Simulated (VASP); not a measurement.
# Si (Pm-3m) in VASP: further runs

Runs on Si. Level: PBE. Tasks: single point.

Program: VASP 6.6.1. These are calculated values, not measurements. Logs are shortened: lines on timing, memory, paths and dates and some standing lists are left out, and cuts for length are marked.

**1. The cell of the first run**

It takes space group Pm-3m (No. 221, cubic). Conventional cell: a = 2.373 Å, b = 2.373 Å, c = 2.373 Å, α = 90.00°, β = 90.00°, γ = 90.00°. Si (site symmetry m-3m) has 6 Si at 2.37 Å within 3.1 Å.

This isn't the form of Si at room conditions, which is diamond.

**2. Single point, PBE**

INCAR reads:

```
  PREC = Accurate
  ENCUT = 520
  EDIFF = 1E-7
  ISMEAR = 1
  SIGMA = 0.05
  LREAL = False
  LASPH = True
  NELM = 80
  ALGO = Normal
  ISIF = 2
  LWAVE = False
  LCHARG = False
  GGA = PE
  NBANDS = 8
```

KPOINTS reads:

```
regular mesh
0
Gamma
  18 18 18
```

POSCAR reads:

```
Si
1.0
    2.3732821692      0.0000000000      0.0000000000
    0.0000000000      2.3732821692      0.0000000000
    0.0000000000      0.0000000000      2.3732821692
Si
1
Direct
    0.0000000000      0.0000000000      0.0000000000
```

Potentials or basis: VASP PAW PBE potentials, release 64 (Si).

The run is started by

```console
$ cat potpaw_PBE.64/Si/POTCAR > POTCAR
$ mpirun -np 1 vasp_std > vasp.out
```

OUTCAR:

```text
PREC = Accurate
   ENCUT = 520
   EDIFF = 1E-7
   ISMEAR = 1
   LREAL = False
   LASPH = True
   NELM = 80
   ISIF = 2
   GGA = PE

 ion  position               nearest neighbor table
   1  0.000  0.000  0.000-

  LATTYP: Found a simple cubic cell.
 ALAT       =     2.3732821692

  Lattice vectors:

 A1 = (   2.3732821692,   0.0000000000,   0.0000000000)
 A2 = (   0.0000000000,   2.3732821692,   0.0000000000)
 A3 = (   0.0000000000,   0.0000000000,   2.3732821692)

Analysis of symmetry for initial positions (statically):
=====================================================================
 Subroutine PRICEL returns:
 Original cell was already a primitive cell.

 Routine SETGRP: Setting up the symmetry group for a
 simple cubic supercell.

 Subroutine GETGRP returns: Found 48 space group operations
 (whereof 48 operations were pure point group operations)
 out of a pool of 48 trial point group operations.

The static configuration has the point symmetry O_h .

Analysis of symmetry for dynamics (positions and initial velocities):
=====================================================================
 Subroutine PRICEL returns:
 Original cell was already a primitive cell.

 Routine SETGRP: Setting up the symmetry group for a
 simple cubic supercell.

 Subroutine GETGRP returns: Found 48 space group operations
 (whereof 48 operations were pure point group operations)
 out of a pool of 48 trial point group operations.

The dynamic configuration has the point symmetry O_h .

 Subroutine INISYM returns: Found 48 space group operations
 (whereof 48 operations are pure point group operations),
 and found     1 'primitive' translations

----------------------------------------------------------------------------------------

                                     Primitive cell

  volume of cell :      13.3674

  direct lattice vectors                    reciprocal lattice vectors
     2.373282169  0.000000000  0.000000000     0.421357398  0.000000000  0.000000000
     0.000000000  2.373282169  0.000000000     0.000000000  0.421357398  0.000000000
     0.000000000  0.000000000  2.373282169     0.000000000  0.000000000  0.421357398

  length of vectors
     2.373282169  2.373282169  2.373282169     0.421357398  0.421357398  0.421357398

  position of ions in fractional coordinates (direct lattice)
     0.000000000  0.000000000  0.000000000

  ion indices of the primitive-cell ions
   primitive index   ion index
                 1           1

----------------------------------------------------------------------------------------

 KPOINTS: regular mesh

Automatic generation of k-mesh.
 Grid dimensions read from file:
 generate k-points for:   18   18   18

 Generating k-lattice:

  Cartesian coordinates                     Fractional coordinates (reciprocal lattice)
     0.023408744  0.000000000  0.000000000     0.055555556  0.000000000  0.000000000
     0.000000000  0.023408744  0.000000000     0.000000000  0.055555556  0.000000000
     0.000000000  0.000000000  0.023408744     0.000000000  0.000000000  0.055555556

  Length of vectors
     0.023408744  0.023408744  0.023408744

  Shift w.r.t. Gamma in fractional coordinates (k-lattice)
     0.000000000  0.000000000  0.000000000

 Subroutine IBZKPT returns following result:
 ===========================================

 Found    220 irreducible k-points:

 Following reciprocal coordinates:
            Coordinates               Weight
  0.000000  0.000000  0.000000      1.000000
  0.055556  0.000000  0.000000      6.000000
  0.111111  0.000000  0.000000      6.000000
  0.166667  0.000000  0.000000      6.000000
  0.222222  0.000000  0.000000      6.000000
  0.277778  0.000000  0.000000      6.000000
[... 16 lines left out ...]
  0.277778  0.111111  0.000000     24.000000
  0.333333  0.111111  0.000000     24.000000
 [... further k-points ...]
   k-points           NKPTS =    220   k-points in BZ     NKDIM =    220   number of bands    NBANDS=      8
   number of dos      NEDOS =    301   number of ions     NIONS =      1
   total plane-waves  NPLWV =   5832
   dimension x,y,z NGX =    18 NGY =   18 NGZ =   18
   dimension x,y,z NGXF=    36 NGYF=   36 NGZF=   36
   ions per type =               1
   NGX,Y,Z   is equivalent  to a cutoff of  12.61, 12.61, 12.61 a.u.
   NGXF,Y,Z  is equivalent  to a cutoff of  25.22, 25.22, 25.22 a.u.
 SYSTEM =  unknown system
   PREC   = accura    normal or accurate (medium, high low for compatibility)
   ISTART =      0    job   : 0-new  1-cont  2-samecut
   ICHARG =      2    charge: 1-file 2-atom 10-const
   ISPIN  =      1    spin polarized calculation?
   LNONCOLLINEAR =      F non collinear calculations
   LSORBIT =      F    spin-orbit coupling
   LASPH  =      T    aspherical Exc in radial PAW
   ENCUT  =  520.0 eV  38.22 Ry    6.18 a.u.   4.41  4.41  4.41*2*pi/ulx,y,z
   NELM   =     80;   NELMIN=  2; NELMDL= -5     # of ELM steps
   EDIFF  = 0.1E-06   stopping-criterion for ELM
   LREAL  =      F    real-space projection
   EDIFFG = 0.1E-05   stopping-criterion for IOM
   NSW    =      0    number of steps for IOM
   IBRION =     -1    ionic relax: 0-MD 1-quasi-New 2-CG
   NFREE  =      0    steps in history (QN), initial steepest desc. (CG)
   ISIF   =      2    stress and relaxation
   ISYM   =      2    0-nonsym 1-usesym 2-fastsym
   POTIM  = 0.5000    time-step for ionic-motion
   TEBEG  =    0.0;   TEEND  =   0.0 temperature during run
   PSTRESS=    0.0 pullay stress
   NELECT =       4.0000    total number of electrons
   NUPDOWN=      -1.0000    fix difference up-down
   EMIN   =  10.00;   EMAX   =-10.00  energy-range for DOS
   EFERMI =   0.00;   METHOD = LEGACY
   ISMEAR =     1;   SIGMA  =   0.05  broadening in eV -4-tet -1-fermi 0-gaus
   EFERMI_NEDOS =   21; number of points for ismear=-14 and -15
   IALGO  =     38    algorithm
   IMIX   =      4    mixing-type and parameters
     AMIX     =   0.40;   BMIX     =  1.00
     AMIX_MAG =   1.60;   BMIX_MAG =  1.00
  volume/ion in A,a.u.               =      13.37        90.21
  Fermi-wavevector in a.u.,A,eV,Ry     =   1.094995  2.069240 16.313575  1.199014
  Thomas-Fermi vector in A             =   2.231310
   LORBIT       =      0    0 simple, 1 ext, 2 COOP (PROOUT), +10 PAW based schemes
   GGA     = PE    functional components
   LHFCALC =     F    Hartree Fock is set to
   AEXX    =    0.0000 exact exchange contribution
   IVDW    =     0    specifies the selected vdW correction
   LEPSILON=     F    determine dielectric tensor
   LRPA    =     F    only Hartree local field effects (RPA)
 non-spin polarized calculation
 Methfessel and Paxton  Order N= 1 SIGMA  =   0.05
  energy-cutoff  :      520.00
  volume of cell :       13.37
 maximum number of plane-waves:       380
 NGX is ok and might be reduce to    18

 number of electron       4.0000000 magnetization

 Free energy of the ion-electron system (eV)
  ---------------------------------------------------
  ext. energy  EPLUGINS =         0.00000000
  ---------------------------------------------------
  free energy    TOTEN  =        -4.84774215 eV

  energy without entropy =       -4.84766991  energy(sigma->0) =       -4.84771807

 E-fermi :  10.9030     XC(G=0): -11.3999

 val. band max:       10.9006880813   @ k =   0.2222   0.1111   0.0000
 cond. band min:      10.9176524025   @ k =   0.5000   0.4444   0.4444
 fundamental gap:      0.0169643212
 Fermi energy:        10.9029749348

 k-point     1 :       0.0000    0.0000    0.0000
  band No.  band energies     occupation
      1      -4.1370      2.00000
      2      18.2863      0.00000
      3      18.2863      0.00000
      4      19.8446      0.00000
      5      19.8446      0.00000
      6      19.8446      0.00000
      7      29.0407      0.00000
      8      38.3392      0.00000

 k-point     2 :       0.0556    0.0000    0.0000
  band No.  band energies     occupation
      1      -4.0583      2.00000
      2      16.8148      0.00000
      3      18.3504      0.00000
      4      19.9094      0.00000
      5      19.9094      0.00000
      6      21.2019      0.00000
      7      29.3197      0.00000
      8      37.7537      0.00000

 k-point     3 :       0.1111    0.0000    0.0000
  band No.  band energies     occupation
      1      -3.8225      2.00000
      2      14.7531      0.00000
      3      18.5405      0.00000
      4      20.1036      0.00000
      5      20.1036      0.00000
      6      22.8974      0.00000
      7      30.1689      0.00000
      8      36.3660      0.00000

 k-point     4 :       0.1667    0.0000    0.0000
  band No.  band energies     occupation
      1      -3.4307      2.00000
      2      12.6833      0.00000
      3      18.8498      0.00000
      4      20.4266      0.00000
      5      20.4266      0.00000
      6      24.3377      0.00000
      7      31.5560      0.00000
      8      34.6761      0.00000

 k-point     5 :       0.2222    0.0000    0.0000
  band No.  band energies     occupation
      1      -2.8847      2.00000
      2      10.6752      2.00000
      3      19.2649      0.00000
      4      20.8770      0.00000
      5      20.8770      0.00000
      6      25.5385      0.00000
      7      32.9330      0.00000
      8      32.9330      0.00000

 k-point     6 :       0.2778    0.0000    0.0000
  band No.  band energies     occupation
      1      -2.1873      2.00000
      2       8.7598      2.00000
      3      19.7622      0.00000
      4      21.4517      0.00000
      5      21.4517      0.00000
      6      26.6068      0.00000
      7      31.2427      0.00000
      8      31.2427      0.00000

 k-point     7 :       0.3333    0.0000    0.0000
  band No.  band energies     occupation
      1      -1.3439      2.00000
      2       6.9578      2.00000
      3      20.3011      0.00000
      4      22.1433      0.00000
      5      22.1433      0.00000
      6      27.6225      0.00000
      7      29.6584      0.00000
      8      29.6584      0.00000

 k-point     8 :       0.3889    0.0000    0.0000
  band No.  band energies     occupation
      1      -0.3659      2.00000
      2       5.2899      2.00000
      3      20.8141      0.00000
      4      22.9307      0.00000
      5      22.9307      0.00000
      6      28.2230      0.00000
      7      28.2230      0.00000
      8      28.5940      0.00000

 k-point     9 :       0.4444    0.0000    0.0000
  band No.  band energies     occupation
      1       0.7034      2.00000
      2       3.8048      2.00000
      3      21.2002      0.00000
      4      23.7356      0.00000
      5      23.7356      0.00000
      6      27.0258      0.00000
      7      27.0258      0.00000
      8      29.4181      0.00000

 k-point    10 :       0.5000    0.0000    0.0000
  band No.  band energies     occupation
      1       1.4553      2.00000
      2       2.9139      2.00000
      3      21.3469      0.00000
      4      24.1878      0.00000
      5      24.1878      0.00000
      6      26.4424      0.00000
      7      26.4424      0.00000
      8      29.7844      0.00000
[... 78 lines left out ...]
 k-point    18 :       0.4444    0.0556    0.0000
  band No.  band energies     occupation
      1       0.7807      2.00000
      2       3.8777      2.00000
      3      20.3259      0.00000
      4      23.7958      0.00000
      5      24.1857      0.00000
      6      25.8951      0.00000
      7      27.0882      0.00000
      8      30.0151      0.00000

 k-point    19 :       0.5000    0.0556    0.0000
  band No.  band energies     occupation
      1       1.5334      2.00000
      2       2.9864      2.00000
      3      20.5331      0.00000
      4      24.2464      0.00000
      5      24.8295      0.00000
      6      25.0897      0.00000
      7      26.5067      0.00000
      8      30.2645      0.00000

 k-point    20 :       0.1111    0.1111    0.0000
  band No.  band energies     occupation
      1      -3.5085      2.00000
      2      14.3868      0.00000
      3      15.8986      0.00000
      4      20.3619      0.00000
      5      21.4802      0.00000
      6      24.8368      0.00000
      7      30.8980      0.00000
      8      34.0509      0.00000

 k-point    21 :       0.1667    0.1111    0.0000
  band No.  band energies     occupation
      1      -3.1173      2.00000
      2      12.8101      0.00000
      3      15.7672      0.00000
      4      20.6839      0.00000
      5      21.9308      0.00000
      6      26.3277      0.00000
      7      31.3784      0.00000
      8      32.8366      0.00000

 k-point    22 :       0.2222    0.1111    0.0000
  band No.  band energies     occupation
      1      -2.5721      2.00000
      2      10.9007      1.07732
      3      16.1424      0.00000
      4      21.1330      0.00000
      5      22.3964      0.00000
      6      27.5484      0.00000
      7      30.1367      0.00000
      8      33.1230      0.00000

 k-point    23 :       0.2778    0.1111    0.0000
  band No.  band energies     occupation
      1      -1.8758      2.00000
      2       9.0208      2.00000
      3      16.6910      0.00000
      4      21.7057      0.00000
      5      22.8908      0.00000
      6      27.9772      0.00000
      7      29.1551      0.00000
      8      31.4546      0.00000

 k-point    24 :       0.3333    0.1111    0.0000
  band No.  band energies     occupation
      1      -1.0335      2.00000
      2       7.2358      2.00000
      3      17.3492      0.00000
      4      22.3945      0.00000
      5      23.3266      0.00000
      6      26.8836      0.00000
      7      29.7432      0.00000
      8      29.8847      0.00000

 [... further k-points ...]

------------------------ aborting loop because EDIFF is reached ----------------------------------------

  FORCE on cell =-STRESS in cart. coord.  units (eV):
  Direction    XX          YY          ZZ          XY          YZ          ZX
  --------------------------------------------------------------------------------------
  -------------------------------------------------------------------------------------
  Total        2.4941699      2.4941699      2.4941699      0.0000000     -0.0000000      0.0000000
  in kB      298.9430656    298.9430656    298.9430656      0.0000000     -0.0000000      0.0000000
  external PRESSURE =     298.9430656 kB  Pullay stress =       0.0000000 kB

 VOLUME and BASIS-vectors are now :
 -----------------------------------------------------------------------------
  energy-cutoff  :      520.00
  volume of cell :       13.37
      direct lattice vectors                 reciprocal lattice vectors
     2.373282169  0.000000000  0.000000000     0.421357398  0.000000000  0.000000000
     0.000000000  2.373282169  0.000000000     0.000000000  0.421357398  0.000000000
     0.000000000  0.000000000  2.373282169     0.000000000  0.000000000  0.421357398

 POSITION                                       TOTAL-FORCE (eV/Angst)
 -----------------------------------------------------------------------------------
      0.00000      0.00000      0.00000         0.000000      0.000000      0.000000
 -----------------------------------------------------------------------------------
    total drift:                                0.000000     -0.000000      0.000000

  FREE ENERGIE OF THE ION-ELECTRON SYSTEM (eV)
  ---------------------------------------------------
  free  energy   TOTEN  =        -4.8477421451 eV

  energy  without entropy=       -4.8476699127  energy(sigma->0) =       -4.84771807
```

Wall time 11 s (1 thread of AMD EPYC 7R13 (Zen 3), shared host); peak memory 0.09 GiB.

Results:

```
Free energy            : -4.8477 eV
Pressure               : 29.9 GPa
Band gap on the k mesh : zero (bands 2 and 3 overlap by 10.49 eV)
```

Caveat: the cell stands under pressure.

**3. Single point, PBE**

This run uses another cell than the first one, of 14.06 Å³/atom.

INCAR reads:

```
PREC = Accurate ; ENCUT = 520
EDIFF = 1E-6 ; ISMEAR = 1
SIGMA = 0.05 ; LREAL = False
LASPH = True ; NELM = 80
ALGO = Normal ; ISIF = 2
LWAVE = False ; LCHARG = False
GGA = PE ; NBANDS = 8
```

KPOINTS is that of step 2.

POSCAR reads:

```
Si
1.0
    2.4133430557      0.0000000000      0.0000000000
    0.0000000000      2.4133430557      0.0000000000
    0.0000000000      0.0000000000      2.4133430557
Si
1
Direct
    0.0000000000      0.0000000000      0.0000000000
```

Potentials or basis: VASP PAW PBE potentials, release 64 (Si).

The run is started by

```console
$ cat potpaw_PBE.64/Si/POTCAR > POTCAR
$ mpirun -np 1 vasp_std > vasp.out
```

It took 10 s on 1 thread of AMD EPYC 7R13 (Zen 3), shared host; peak memory 0.09 GiB.

Results (log left out):

```yaml
Free_energy: -4.9540 eV
Pressure: 19.9 GPa
Band_gap_on_the_k_mesh: zero (bands 2 and 3 overlap by 10.61 eV)
```

Levels at points of the mesh, in eV from the Fermi level:
```tsv
k point	band 1	band 2	band 3	band 4	band 5	band 6	band 7
(0.00, 0.00, 0.00)	-14.55	7.39	7.39	8.58	8.58	8.58	17.45
(0.50, 0.00, 0.00)	-9.23	-7.60	10.33	12.65	12.65	15.26	15.26
(0.50, 0.50, 0.00)	-3.39	-3.39	-3.22	0.72	16.69	18.22	18.22
(0.50, 0.50, 0.50)	0.62	0.62	0.62	4.77	4.77	4.77	5.56
```

Caveat: the cell stands under pressure.

**4. Single point, PBE**

This run uses another cell than the first one, of 14.96 Å³/atom.

INCAR reads:

```
SYSTEM = Si
PREC = Accurate
ENCUT = 520
EDIFF = 1E-6
ISMEAR = 1
SIGMA = 0.05
LREAL = .False.
LASPH = .True.
NELM = 80
ALGO = Normal
ISIF = 2
LWAVE = .False.
LCHARG = .True.
GGA = PE
LELF = .True.
LVHAR = .True.
NBANDS = 8
```

KPOINTS reads:

```
Automatic mesh
0
Gamma
  18 18 18
  0 0 0
```

POSCAR reads:

```
Si
1.0
    2.4641463696      0.0000000000      0.0000000000
    0.0000000000      2.4641463696      0.0000000000
    0.0000000000      0.0000000000      2.4641463696
Si
1
Direct
    0.0000000000      0.0000000000      0.0000000000
```

The run is started by

```console
$ cat potpaw_PBE.64/Si/POTCAR > POTCAR
$ mpirun -np 1 vasp_std > vasp.out
```

Wall time 11 s (1 thread of AMD EPYC 7R13 (Zen 3), shared host); peak memory 0.1 GiB.

It converged, with:

* Free energy: -5.0370 eV
* Pressure: 9.9 GPa
* Band gap on the k mesh: zero (bands 2 and 3 overlap by 10.57 eV)

Levels at points of the mesh, in eV from the Fermi level:
| k point | band 1 | band 2 | band 3 | band 4 | band 5 | band 6 |
| --- | --- | --- | --- | --- | --- | --- |
| (0.00, 0.00, 0.00) | -13.96 | 7.39 | 7.39 | 8.15 | 8.15 | 8.15 |
| (0.50, 0.00, 0.00) | -8.97 | -7.14 | 10.18 | 11.90 | 11.90 | 14.93 |
| (0.50, 0.50, 0.00) | -3.37 | -3.19 | -3.19 | 1.05 | 15.58 | 17.73 |
| (0.50, 0.50, 0.50) | 0.55 | 0.55 | 0.55 | 4.60 | 4.91 | 4.91 |

Caveat: the cell stands under pressure.

**5. Overview**

| cell | gap on the mesh (eV) | pressure (GPa) |
| --- | --- | --- |
| a = 2.373 Å, 1 atom | none | 29.9 |
| a = 2.413 Å, 1 atom | none | 19.9 |
| a = 2.464 Å, 1 atom | none | 9.9 |

Alike in all rows: task single point; level PBE; potentials or basis VASP PAW PBE potentials, release 64 (Si); no spin polarisation; k mesh 18 × 18 × 18; cutoff (eV) 520; smearing methfessel-paxton 0.05 eV.

Caveats: the cell stands under pressure.

Absolute energies hang on the potentials; compare differences alone.

The gap in the log of VASP goes by the Fermi energy; the results here count the filled bands.